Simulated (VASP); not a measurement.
# ZrC (Fm-3m) in VASP: a series of runs, part 2 of 2

VASP 6.6.1. The steps go on from the part before.

**4. Single point, revPBE (12.93 Å³/atom)**

This run uses another cell than the first one, of 12.93 Å³/atom.

INCAR reads:

```
PREC = Accurate
ENCUT = 600
EDIFF = 1E-6
ISMEAR = 0
SIGMA = 0.05
LREAL = F
LASPH = T
NELM = 120
ALGO = Normal
ISIF = 2
LWAVE = F
LCHARG = F
GGA = RE
NBANDS = 15
GGA_COMPAT = F
```

KPOINTS reads:

```
regular mesh
0
Gamma
  8 8 8
```

POSCAR reads:

```
ZrC
1.0
    0.0000000000      2.3470432020      2.3470432020
    2.3470432020      0.0000000000      2.3470432020
    2.3470432020      2.3470432020      0.0000000000
Zr C
1 1
Direct
    0.5000000000      0.5000000000      0.5000000000
    0.0000000000      0.0000000000      0.0000000000
```

Potentials or basis: VASP PAW PBE potentials, release 64 (Zr_sv, C).

Launch:

```sh
$ cat potpaw_PBE.64/Zr_sv/POTCAR potpaw_PBE.64/C/POTCAR > POTCAR
$ mpirun -np 1 vasp_std > vasp.out
```

OUTCAR:

```text
PREC = Accurate
   ENCUT = 600
   EDIFF = 1E-6
   ISMEAR = 0
   LREAL = F
   LASPH = T
   NELM = 120
   ISIF = 2
   GGA = RE

 ion  position               nearest neighbor table
   1  0.500  0.500  0.500-   2 2.35   2 2.35   2 2.35   2 2.35   2 2.35   2 2.35
   2  0.000  0.000  0.000-   1 2.35   1 2.35   1 2.35   1 2.35   1 2.35   1 2.35

  LATTYP: Found a face centered cubic cell.
 ALAT       =     4.6940864040

  Lattice vectors:

 A1 = (   0.0000000000,   2.3470432020,   2.3470432020)
 A2 = (   2.3470432020,   0.0000000000,   2.3470432020)
 A3 = (   2.3470432020,   2.3470432020,   0.0000000000)

Analysis of symmetry for initial positions (statically):
=====================================================================
 Subroutine PRICEL returns:
 Original cell was already a primitive cell.

 Routine SETGRP: Setting up the symmetry group for a
 face centered cubic supercell.

 Subroutine GETGRP returns: Found 48 space group operations
 (whereof 48 operations were pure point group operations)
 out of a pool of 48 trial point group operations.

The static configuration has the point symmetry O_h .

Analysis of symmetry for dynamics (positions and initial velocities):
=====================================================================
 Subroutine PRICEL returns:
 Original cell was already a primitive cell.

 Routine SETGRP: Setting up the symmetry group for a
 face centered cubic supercell.

 Subroutine GETGRP returns: Found 48 space group operations
 (whereof 48 operations were pure point group operations)
 out of a pool of 48 trial point group operations.

The dynamic configuration has the point symmetry O_h .

 Subroutine INISYM returns: Found 48 space group operations
 (whereof 48 operations are pure point group operations),
 and found     1 'primitive' translations

----------------------------------------------------------------------------------------

                                     Primitive cell

  volume of cell :      25.8579

[... 118 lines left out ...]
   LRPA    =     F    only Hartree local field effects (RPA)
 non-spin polarized calculation
 Gauss-broadening in eV      SIGMA  =   0.05
  energy-cutoff  :      600.00
  volume of cell :       25.86
 maximum number of plane-waves:       887
   NGX = 13   NGY = 13   NGZ = 13

 number of electron      16.0000000 magnetization

 Free energy of the ion-electron system (eV)
  ---------------------------------------------------
  ext. energy  EPLUGINS =         0.00000000
  ---------------------------------------------------
  free energy    TOTEN  =       -18.70900128 eV

  energy without entropy =      -18.70832271  energy(sigma->0) =      -18.70866200

 E-fermi :   9.6761     XC(G=0): -12.1005

 val. band max:        9.6758806299   @ k =   0.1250   0.1250   0.0000
 cond. band min:       9.7926380328   @ k =   0.5000   0.5000   0.0000
 fundamental gap:      0.1167574030
 Fermi energy:         9.6761405090

 k-point     1 :       0.0000    0.0000    0.0000
  band No.  band energies     occupation
      1     -38.3873      2.00000
      2     -16.0940      2.00000
      3     -16.0940      2.00000
      4     -16.0940      2.00000
      5      -1.6293      2.00000
      6      10.6688      0.00000
      7      10.6688      0.00000
      8      10.6688      0.00000
      9      10.8355      0.00000
     10      10.8355      0.00000
     11      10.8355      0.00000
     12      12.5469      0.00000
     13      12.5469      0.00000
     14      17.0796      0.00000
[... 401 lines left out ...]
      2     -16.8242      2.00000
      3     -16.3964      2.00000
      4     -16.2485      2.00000
      5       0.7715      2.00000
      6       5.4633      2.00000
      7       7.2015      2.00000
      8       7.3173      2.00000
      9      13.1274      0.00000
     10      13.5617      0.00000
     11      15.0263      0.00000
     12      17.7847      0.00000
     13      18.5489      0.00000
     14      20.0273      0.00000
     15      23.4756      0.00000

 [... further k-points ...]

------------------------ aborting loop because EDIFF is reached ----------------------------------------

  FORCE on cell =-STRESS in cart. coord.  units (eV):
  Direction    XX          YY          ZZ          XY          YZ          ZX
  --------------------------------------------------------------------------------------
  -------------------------------------------------------------------------------------
  Total        0.7539846      0.7539846      0.7539846      0.0000000     -0.0000000     -0.0000000
  in kB       46.7175232     46.7175232     46.7175232      0.0000000     -0.0000000     -0.0000000
  external PRESSURE =      46.7175232 kB  Pullay stress =       0.0000000 kB

 VOLUME and BASIS-vectors are now :
 -----------------------------------------------------------------------------
  energy-cutoff  :      600.00
  volume of cell :       25.86
      direct lattice vectors                 reciprocal lattice vectors
     0.000000000  2.347043202  2.347043202    -0.213033999  0.213033999  0.213033999
     2.347043202  0.000000000  2.347043202     0.213033999 -0.213033999  0.213033999
     2.347043202  2.347043202  0.000000000     0.213033999  0.213033999 -0.213033999

 POSITION                                       TOTAL-FORCE (eV/Angst)
 -----------------------------------------------------------------------------------
      2.34704      2.34704      2.34704        -0.000000      0.000000      0.000000
      0.00000      0.00000      0.00000         0.000000     -0.000000     -0.000000
 -----------------------------------------------------------------------------------
    total drift:                                0.000000      0.000000      0.000000

  FREE ENERGIE OF THE ION-ELECTRON SYSTEM (eV)
  ---------------------------------------------------
  free  energy   TOTEN  =       -18.7090012839 eV

  energy  without entropy=      -18.7083227145  energy(sigma->0) =      -18.70866200
```

It took 20 s on 1 thread of Intel Xeon 8481C, shared host; peak memory 0.16 GiB.

Results:

* Free energy: -18.7090 eV
* Pressure: 4.7 GPa
* Band gap on the k mesh: zero (bands 8 and 9 overlap by 1.31 eV)

Levels at points of the mesh, in eV from the Fermi level:
| k point | band 5 | band 6 | band 7 | band 8 | band 9 | band 10 | band 11 | band 12 |
| --- | --- | --- | --- | --- | --- | --- | --- | --- |
| (0.00, 0.00, 0.00) | -11.31 | 0.99 | 0.99 | 0.99 | 1.16 | 1.16 | 1.16 | 2.87 |
| (0.50, 0.00, 0.00) | -8.23 | -5.26 | -2.89 | -2.89 | 4.58 | 4.58 | 5.42 | 6.59 |
| (0.50, 0.50, 0.00) | -10.15 | -2.01 | -1.71 | 0.12 | 0.12 | 4.51 | 5.75 | 5.75 |

Caveat: the cell stands under pressure; the PAW data sets were made with another functional, which shifts forces and pressure a little.

**5. The runs side by side**

| level | cell | gap on the mesh (eV) | pressure (GPa) |
| --- | --- | --- | --- |
| revPBE | a = 3.296 Å, angles 60.0°, 2 atoms | none | 9.7 |
| PBEsol | a = 3.290 Å, angles 60.0°, 2 atoms | none | 2.9 |
| revPBE | a = 3.319 Å, angles 60.0°, 2 atoms | none | 4.7 |

Alike in all rows: task single point; potentials or basis VASP PAW PBE potentials, release 64 (Zr_sv, C); no spin polarisation; k mesh 8 × 8 × 8; cutoff (eV) 600; smearing gaussian 0.05 eV.

Caveats: the PAW data sets were made with another functional, which shifts forces and pressure a little; the cell stands under pressure (at least some runs).

Total energies depend on the potentials used, so only differences within one code and one set of settings carry meaning.

The gap in the log of VASP goes by the Fermi energy; the results here count the filled bands.